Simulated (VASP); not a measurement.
# RaSe (Fm-3m) in VASP: notebook

Runs on RaSe. Level: PBE. Tasks: single point.

Everything below comes from runs of VASP 6.6.1. Logs are shortened: lines on timing, memory, paths and dates and some standing lists are left out, and cuts for length are marked.

## 1. The cell of the first run

The structure is cubic, space group Fm-3m (No. 225). Conventional cell: a = 6.858 Å, b = 6.858 Å, c = 6.858 Å, α = 90.00°, β = 90.00°, γ = 90.00°. Ra (site symmetry m-3m) has 6 Se at 3.43 Å within 4.5 Å. Se (site symmetry m-3m) has 6 Ra at 3.43 Å within 4.5 Å.

## 2. Single point, PBE

Input file INCAR:

```
SYSTEM = RaSe
ALGO = Normal ; EDIFF = 1E-6
ENCUT = 500 ; GGA = PE
GGA_COMPAT = .FALSE. ; ISIF = 2
ISMEAR = 0 ; LASPH = .TRUE.
LCHARG = .TRUE. ; LELF = .TRUE.
LREAL = .FALSE. ; LVHAR = .TRUE.
LWAVE = .FALSE. ; NBANDS = 15
NELM = 120 ; PREC = Accurate
SIGMA = 0.1
```

Input file KPOINTS:

```
k-points
0
G
  4 4 4
  0 0 0
```

Input file POSCAR:

```
RaSe
1.0
    0.0000000000      3.4289194940      3.4289194940
    3.4289194940      0.0000000000      3.4289194940
    3.4289194940      3.4289194940      0.0000000000
Ra Se
1 1
Direct
    0.5000000000      0.5000000000      0.5000000000
    0.0000000000      0.0000000000      0.0000000000
```

Potentials or basis: VASP PAW PBE potentials, release 64 (Ra_sv, Se).

Command:

```
cat potpaw_PBE.64/Ra_sv/POTCAR potpaw_PBE.64/Se/POTCAR > POTCAR
mpirun -np 1 vasp_std > vasp.out
```

OUTCAR:

```text
SYSTEM = RaSe
   EDIFF = 1E-6
   ENCUT = 500
   GGA = PE
   ISIF = 2
   ISMEAR = 0
   LASPH = .TRUE.
   LREAL = .FALSE.
   NELM = 120
   PREC = Accurate

 ion  position               nearest neighbor table
   1  0.500  0.500  0.500-
   2  0.000  0.000  0.000-

  LATTYP: Found a face centered cubic cell.
 ALAT       =     6.8578389880

  Lattice vectors:

 A1 = (   0.0000000000,   3.4289194940,   3.4289194940)
 A2 = (   3.4289194940,   0.0000000000,   3.4289194940)
 A3 = (   3.4289194940,   3.4289194940,   0.0000000000)

Analysis of symmetry for initial positions (statically):
=====================================================================
 Subroutine PRICEL returns:
 Original cell was already a primitive cell.

 Routine SETGRP: Setting up the symmetry group for a
 face centered cubic supercell.

 Subroutine GETGRP returns: Found 48 space group operations
 (whereof 48 operations were pure point group operations)
 out of a pool of 48 trial point group operations.

The static configuration has the point symmetry O_h .

Analysis of symmetry for dynamics (positions and initial velocities):
=====================================================================
 Subroutine PRICEL returns:
 Original cell was already a primitive cell.

 Routine SETGRP: Setting up the symmetry group for a
 face centered cubic supercell.

 Subroutine GETGRP returns: Found 48 space group operations
 (whereof 48 operations were pure point group operations)
 out of a pool of 48 trial point group operations.

The dynamic configuration has the point symmetry O_h .

 Subroutine INISYM returns: Found 48 space group operations
 (whereof 48 operations are pure point group operations),
 and found     1 'primitive' translations

----------------------------------------------------------------------------------------

                                     Primitive cell

  volume of cell :      80.6310

  direct lattice vectors                    reciprocal lattice vectors
     0.000000000  3.428919494  3.428919494    -0.145818530  0.145818530  0.145818530
     3.428919494  0.000000000  3.428919494     0.145818530 -0.145818530  0.145818530
     3.428919494  3.428919494  0.000000000     0.145818530  0.145818530 -0.145818530

  length of vectors
     4.849224453  4.849224453  4.849224453     0.252565103  0.252565103  0.252565103

  position of ions in fractional coordinates (direct lattice)
     0.500000000  0.500000000  0.500000000
     0.000000000  0.000000000  0.000000000

  ion indices of the primitive-cell ions
   primitive index   ion index
                 1           1
                 2           2

----------------------------------------------------------------------------------------

 KPOINTS: k-points

Automatic generation of k-mesh.
 Grid dimensions read from file:
 generate k-points for:    4    4    4

 Generating k-lattice:

  Cartesian coordinates                     Fractional coordinates (reciprocal lattice)
    -0.036454632  0.036454632  0.036454632     0.250000000  0.000000000  0.000000000
     0.036454632 -0.036454632  0.036454632     0.000000000  0.250000000  0.000000000
     0.036454632  0.036454632 -0.036454632     0.000000000  0.000000000  0.250000000

  Length of vectors
     0.063141276  0.063141276  0.063141276

  Shift w.r.t. Gamma in fractional coordinates (k-lattice)
     0.000000000  0.000000000  0.000000000

 Subroutine IBZKPT returns following result:
 ===========================================

 Found      8 irreducible k-points:

 Following reciprocal coordinates:
            Coordinates               Weight
  0.000000  0.000000  0.000000      1.000000
  0.250000  0.000000  0.000000      8.000000
  0.500000  0.000000  0.000000      4.000000
  0.250000  0.250000  0.000000      6.000000
  0.500000  0.250000  0.000000     24.000000
 -0.250000  0.250000  0.000000     12.000000
  0.500000  0.500000  0.000000      3.000000
 -0.250000  0.500000  0.250000      6.000000
   k-points           NKPTS =      8   k-points in BZ     NKDIM =      8   number of bands    NBANDS=     15
   number of dos      NEDOS =    301   number of ions     NIONS =      2
   total plane-waves  NPLWV =  46656
   dimension x,y,z NGX =    36 NGY =   36 NGZ =   36
   dimension x,y,z NGXF=    72 NGYF=   72 NGZF=   72
   ions per type =               1   1
   NGX,Y,Z   is equivalent  to a cutoff of  12.34, 12.34, 12.34 a.u.
   NGXF,Y,Z  is equivalent  to a cutoff of  24.68, 24.68, 24.68 a.u.
 SYSTEM =  RaSe
   PREC   = accura    normal or accurate (medium, high low for compatibility)
   ISTART =      0    job   : 0-new  1-cont  2-samecut
   ICHARG =      2    charge: 1-file 2-atom 10-const
   ISPIN  =      1    spin polarized calculation?
   LNONCOLLINEAR =      F non collinear calculations
   LSORBIT =      F    spin-orbit coupling
   LASPH  =      T    aspherical Exc in radial PAW
   ENCUT  =  500.0 eV  36.75 Ry    6.06 a.u.   8.84  8.84  8.84*2*pi/ulx,y,z
   NELM   =    120;   NELMIN=  2; NELMDL= -5     # of ELM steps
   EDIFF  = 0.1E-05   stopping-criterion for ELM
   LREAL  =      F    real-space projection
   EDIFFG = 0.1E-04   stopping-criterion for IOM
   NSW    =      0    number of steps for IOM
   IBRION =     -1    ionic relax: 0-MD 1-quasi-New 2-CG
   NFREE  =      0    steps in history (QN), initial steepest desc. (CG)
   ISIF   =      2    stress and relaxation
   ISYM   =      2    0-nonsym 1-usesym 2-fastsym
   POTIM  = 0.5000    time-step for ionic-motion
   TEBEG  =    0.0;   TEEND  =   0.0 temperature during run
   PSTRESS=    0.0 pullay stress
   NELECT =      16.0000    total number of electrons
   NUPDOWN=      -1.0000    fix difference up-down
   EMIN   =  10.00;   EMAX   =-10.00  energy-range for DOS
   EFERMI =   0.00;   METHOD = LEGACY
   ISMEAR =     0;   SIGMA  =   0.10  broadening in eV -4-tet -1-fermi 0-gaus
   EFERMI_NEDOS =   21; number of points for ismear=-14 and -15
   IALGO  =     38    algorithm
   IMIX   =      4    mixing-type and parameters
     AMIX     =   0.40;   BMIX     =  1.00
     AMIX_MAG =   1.60;   BMIX_MAG =  1.00
  volume/ion in A,a.u.               =      40.32       272.06
  Fermi-wavevector in a.u.,A,eV,Ry     =   0.954877  1.804456 12.405663  0.911791
  Thomas-Fermi vector in A             =   2.083664
   LORBIT       =      0    0 simple, 1 ext, 2 COOP (PROOUT), +10 PAW based schemes
   GGA     = PE    functional components
   LHFCALC =     F    Hartree Fock is set to
   AEXX    =    0.0000 exact exchange contribution
   IVDW    =     0    specifies the selected vdW correction
   LEPSILON=     F    determine dielectric tensor
   LRPA    =     F    only Hartree local field effects (RPA)
 non-spin polarized calculation
 Gauss-broadening in eV      SIGMA  =   0.10
  energy-cutoff  :      500.00
  volume of cell :       80.63
 maximum number of plane-waves:      2085
   NGX = 17   NGY = 17   NGZ = 17

 number of electron      16.0000002 magnetization

 Free energy of the ion-electron system (eV)
  ---------------------------------------------------
  ext. energy  EPLUGINS =         0.00000000
  ---------------------------------------------------
  free energy    TOTEN  =        -8.69463556 eV

  energy without entropy =       -8.69463556  energy(sigma->0) =       -8.69463556

 E-fermi :   2.2520     XC(G=0):  -8.3647

 val. band max:        1.7509146030   @ k =   0.0000   0.0000   0.0000
 cond. band min:       3.9919035697   @ k =   0.5000   0.5000   0.0000
 fundamental gap:      2.2409889667
 Fermi energy:         2.2519857395

 k-point     1 :       0.0000    0.0000    0.0000
  band No.  band energies     occupation
      1     -26.5948      2.00000
      2      -8.8893      2.00000
      3      -8.2454      2.00000
      4      -8.2454      2.00000
      5      -8.2454      2.00000
      6       1.7509      2.00000
      7       1.7509      2.00000
      8       1.7509      2.00000
      9       4.1307      0.00000
     10       5.6662      0.00000
     11       5.6662      0.00000
     12       5.6662      0.00000
     13       6.6560      0.00000
     14       6.6560      0.00000
     15       8.5027      0.00000

 k-point     2 :       0.2500    0.0000    0.0000
  band No.  band energies     occupation
      1     -26.5874      2.00000
      2      -9.4335      2.00000
      3      -8.2597      2.00000
      4      -8.2597      2.00000
      5      -7.6594      2.00000
      6       0.5751      2.00000
      7       1.2571      2.00000
      8       1.2571      2.00000
      9       5.5579      0.00000
     10       6.2923      0.00000
     11       6.4379      0.00000
     12       6.4379      0.00000
     13       8.0425      0.00000
     14       8.0425      0.00000
     15      10.1939      0.00000

 k-point     3 :       0.5000    0.0000    0.0000
  band No.  band energies     occupation
      1     -26.5799      2.00000
      2      -9.7408      2.00000
      3      -8.2737      2.00000
      4      -8.2737      2.00000
      5      -7.3074      2.00000
      6      -0.1350      2.00000
      7       0.8776      2.00000
      8       0.8776      2.00000
      9       6.7205      0.00000
     10       7.2239      0.00000
     11       8.0615      0.00000
     12       8.0615      0.00000
     13       9.0941      0.00000
     14       9.0941      0.00000
     15      10.7927      0.00000
[... 55 lines left out ...]
 k-point     7 :       0.5000    0.5000    0.0000
  band No.  band energies     occupation
      1     -26.5753      2.00000
      2      -8.7808      2.00000
      3      -8.6647      2.00000
      4      -8.4125      2.00000
      5      -8.4125      2.00000
      6       1.3772      2.00000
      7       1.6676      2.00000
      8       1.6676      2.00000
      9       3.9919      0.00000
     10       6.6635      0.00000
     11       7.8281      0.00000
     12       8.5897      0.00000
     13       9.0577      0.00000
     14       9.3691      0.00000
     15       9.3691      0.00000

 k-point     8 :      -0.2500    0.5000    0.2500
  band No.  band energies     occupation
      1     -26.5752      2.00000
      2      -9.2427      2.00000
      3      -8.5409      2.00000
      4      -8.5409      2.00000
      5      -7.7815      2.00000
      6       0.7146      2.00000
      7       1.4013      2.00000
      8       1.4013      2.00000
      9       5.8843      0.00000
     10       5.8843      0.00000
     11       7.6758      0.00000
     12       7.7999      0.00000
     13       9.4009      0.00000
     14      10.4602      0.00000
     15      10.4602      0.00000

------------------------ aborting loop because EDIFF is reached ----------------------------------------

  FORCE on cell =-STRESS in cart. coord.  units (eV):
  Direction    XX          YY          ZZ          XY          YZ          ZX
  --------------------------------------------------------------------------------------
  -------------------------------------------------------------------------------------
  Total        0.0104791      0.0104791      0.0104791     -0.0000000     -0.0000000      0.0000000
  in kB        0.2082247      0.2082247      0.2082247     -0.0000000     -0.0000000      0.0000000
  external PRESSURE =       0.2082247 kB  Pullay stress =       0.0000000 kB

 VOLUME and BASIS-vectors are now :
 -----------------------------------------------------------------------------
  energy-cutoff  :      500.00
  volume of cell :       80.63
      direct lattice vectors                 reciprocal lattice vectors
     0.000000000  3.428919494  3.428919494    -0.145818530  0.145818530  0.145818530
     3.428919494  0.000000000  3.428919494     0.145818530 -0.145818530  0.145818530
     3.428919494  3.428919494  0.000000000     0.145818530  0.145818530 -0.145818530

 POSITION                                       TOTAL-FORCE (eV/Angst)
 -----------------------------------------------------------------------------------
      3.42892      3.42892      3.42892        -0.000000      0.000000     -0.000000
      0.00000      0.00000      0.00000         0.000000     -0.000000      0.000000
 -----------------------------------------------------------------------------------
    total drift:                                0.000000      0.000000      0.000000

  FREE ENERGIE OF THE ION-ELECTRON SYSTEM (eV)
  ---------------------------------------------------
  free  energy   TOTEN  =        -8.6946355632 eV

  energy  without entropy=       -8.6946355632  energy(sigma->0) =       -8.69463556
```

Wall time 11 s (1 thread of Intel Xeon Platinum 8559C (Emerald Rapids), shared host); peak memory 0.2 GiB.

What came out:

```yaml
Free_energy: -8.6946 eV
Pressure: 0.0 GPa
Band_gap_on_the_k_mesh: 2.24 eV (least direct gap 2.32 eV)
```

Levels at points of the mesh, in eV from the valence-band top:
```csv
k point,band 4,band 5,band 6,band 7,band 8,band 9,band 10,band 11,band 12,band 13
"(0.00, 0.00, 0.00)",-10.00,-10.00,0.00,0.00,0.00,2.38,3.92,3.92,3.92,4.91
"(0.50, 0.00, 0.00)",-10.02,-9.06,-1.89,-0.87,-0.87,4.97,5.47,6.31,6.31,7.34
"(0.50, 0.50, 0.00)",-10.16,-10.16,-0.37,-0.08,-0.08,2.24,4.91,6.08,6.84,7.31
```

Caveat: spin-orbit coupling is left out, which moves the levels of the heavy elements. A k mesh can miss the band edges.

## 3. Single point, PBE

This run uses another cell than the first one, of 42.20 Å³/atom.

Input file INCAR:

```
PREC = Accurate
ENCUT = 500
EDIFF = 1E-6
ISMEAR = 0
SIGMA = 0.1
LREAL = F
LASPH = T
NELM = 120
ALGO = Normal
ISIF = 2
LWAVE = F
LCHARG = F
GGA = PE
NBANDS = 15
GGA_COMPAT = F
```

Input file KPOINTS:

```
Automatic mesh
0
Gamma
  4 4 4
```

Input file POSCAR:

```
RaSe
1.0
    0.0000000000      3.4815206166      3.4815206166
    3.4815206166      0.0000000000      3.4815206166
    3.4815206166      3.4815206166      0.0000000000
Ra Se
1 1
Direct
    0.5000000000      0.5000000000      0.5000000000
    0.0000000000      0.0000000000      0.0000000000
```

Potentials or basis: VASP PAW PBE potentials, release 64 (Ra_sv, Se).

Command:

```
cat potpaw_PBE.64/Ra_sv/POTCAR potpaw_PBE.64/Se/POTCAR > POTCAR
mpirun -np 1 vasp_std > vasp.out
```

OUTCAR:

```text
PREC = Accurate
   ENCUT = 500
   EDIFF = 1E-6
   ISMEAR = 0
   LREAL = F
   LASPH = T
   NELM = 120
   ISIF = 2
   GGA = PE

 ion  position               nearest neighbor table
   1  0.500  0.500  0.500-
   2  0.000  0.000  0.000-

  LATTYP: Found a face centered cubic cell.
 ALAT       =     6.9630412332

  Lattice vectors:

 A1 = (   0.0000000000,   3.4815206166,   3.4815206166)
 A2 = (   3.4815206166,   0.0000000000,   3.4815206166)
 A3 = (   3.4815206166,   3.4815206166,   0.0000000000)

Analysis of symmetry for initial positions (statically):
=====================================================================
 Subroutine PRICEL returns:
 Original cell was already a primitive cell.

 Routine SETGRP: Setting up the symmetry group for a
 face centered cubic supercell.

 Subroutine GETGRP returns: Found 48 space group operations
 (whereof 48 operations were pure point group operations)
 out of a pool of 48 trial point group operations.

The static configuration has the point symmetry O_h .

Analysis of symmetry for dynamics (positions and initial velocities):
=====================================================================
 Subroutine PRICEL returns:
 Original cell was already a primitive cell.

 Routine SETGRP: Setting up the symmetry group for a
 face centered cubic supercell.

 Subroutine GETGRP returns: Found 48 space group operations
 (whereof 48 operations were pure point group operations)
 out of a pool of 48 trial point group operations.

The dynamic configuration has the point symmetry O_h .

 Subroutine INISYM returns: Found 48 space group operations
 (whereof 48 operations are pure point group operations),
 and found     1 'primitive' translations

----------------------------------------------------------------------------------------

                                     Primitive cell

  volume of cell :      84.3989

[... 98 lines left out ...]
   AEXX    =    0.0000 exact exchange contribution
   IVDW    =     0    specifies the selected vdW correction
   LEPSILON=     F    determine dielectric tensor
   LRPA    =     F    only Hartree local field effects (RPA)
 non-spin polarized calculation
 Gauss-broadening in eV      SIGMA  =   0.10
  energy-cutoff  :      500.00
  volume of cell :       84.40
 maximum number of plane-waves:      2164
   NGX = 17   NGY = 17   NGZ = 17

 number of electron      15.9999998 magnetization

 Free energy of the ion-electron system (eV)
  ---------------------------------------------------
  ext. energy  EPLUGINS =         0.00000000
  ---------------------------------------------------
  free energy    TOTEN  =        -8.67855837 eV

  energy without entropy =       -8.67855837  energy(sigma->0) =       -8.67855837

 E-fermi :   1.9396     XC(G=0):  -8.1777

 val. band max:        1.5147027892   @ k =   0.0000   0.0000   0.0000
 cond. band min:       3.7283903514   @ k =   0.0000   0.0000   0.0000
 fundamental gap:      2.2136875622
 Fermi energy:         1.9396192539

 k-point     1 :       0.0000    0.0000    0.0000
  band No.  band energies     occupation
      1     -26.9868      2.00000
      2      -9.0643      2.00000
      3      -8.6264      2.00000
      4      -8.6264      2.00000
      5      -8.6264      2.00000
      6       1.5147      2.00000
      7       1.5147      2.00000
      8       1.5147      2.00000
      9       3.7284      0.00000
     10       5.4101      0.00000
     11       5.4101      0.00000
     12       5.4101      0.00000
     13       6.3457      0.00000
     14       6.3457      0.00000
[... 113 lines left out ...]
      2      -9.4362      2.00000
      3      -8.8738      2.00000
      4      -8.8738      2.00000
      5      -8.1537      2.00000
      6       0.5406      2.00000
      7       1.1363      2.00000
      8       1.1363      2.00000
      9       5.6109      0.00000
     10       5.6109      0.00000
     11       7.2307      0.00000
     12       7.3403      0.00000
     13       8.9156      0.00000
     14      10.0661      0.00000
     15      10.0725      0.00000

------------------------ aborting loop because EDIFF is reached ----------------------------------------

  FORCE on cell =-STRESS in cart. coord.  units (eV):
  Direction    XX          YY          ZZ          XY          YZ          ZX
  --------------------------------------------------------------------------------------
  -------------------------------------------------------------------------------------
  Total       -0.7138797     -0.7138797     -0.7138797      0.0000000      0.0000000     -0.0000000
  in kB      -13.5518538    -13.5518538    -13.5518538      0.0000000      0.0000000     -0.0000000
  external PRESSURE =     -13.5518538 kB  Pullay stress =       0.0000000 kB

 VOLUME and BASIS-vectors are now :
 -----------------------------------------------------------------------------
  energy-cutoff  :      500.00
  volume of cell :       84.40
      direct lattice vectors                 reciprocal lattice vectors
     0.000000000  3.481520617  3.481520617    -0.143615407  0.143615407  0.143615407
     3.481520617  0.000000000  3.481520617     0.143615407 -0.143615407  0.143615407
     3.481520617  3.481520617  0.000000000     0.143615407  0.143615407 -0.143615407

 POSITION                                       TOTAL-FORCE (eV/Angst)
 -----------------------------------------------------------------------------------
      3.48152      3.48152      3.48152         0.000000      0.000000      0.000000
      0.00000      0.00000      0.00000        -0.000000     -0.000000     -0.000000
 -----------------------------------------------------------------------------------
    total drift:                                0.000000      0.000000      0.000000

  FREE ENERGIE OF THE ION-ELECTRON SYSTEM (eV)
  ---------------------------------------------------
  free  energy   TOTEN  =        -8.6785583749 eV

  energy  without entropy=       -8.6785583749  energy(sigma->0) =       -8.67855837
```

stdout:

```text
POSCAR found type information on POSCAR RaSe
 POSCAR found :  2 types and       2 ions
 scaLAPACK will be used
 LDA part: xc-table for (Slater+PW92), standard interpolation
 POSCAR, INCAR and KPOINTS ok, starting setup
 FFT: planning ... GRIDC
 FFT: planning ... GRID_SOFT
 FFT: planning ... GRID
 WAVECAR not read
 entering main loop
```

Wall time 9.6 s (1 thread of Intel Xeon Platinum 8559C (Emerald Rapids), shared host); peak memory 0.21 GiB.

Results:

| Item | Value |
| --- | --- |
| Free energy | -8.6786 eV |
| Pressure | -1.4 GPa |
| Band gap on the k mesh | 2.21 eV |

Caveat: spin-orbit coupling is left out, which moves the levels of the heavy elements.
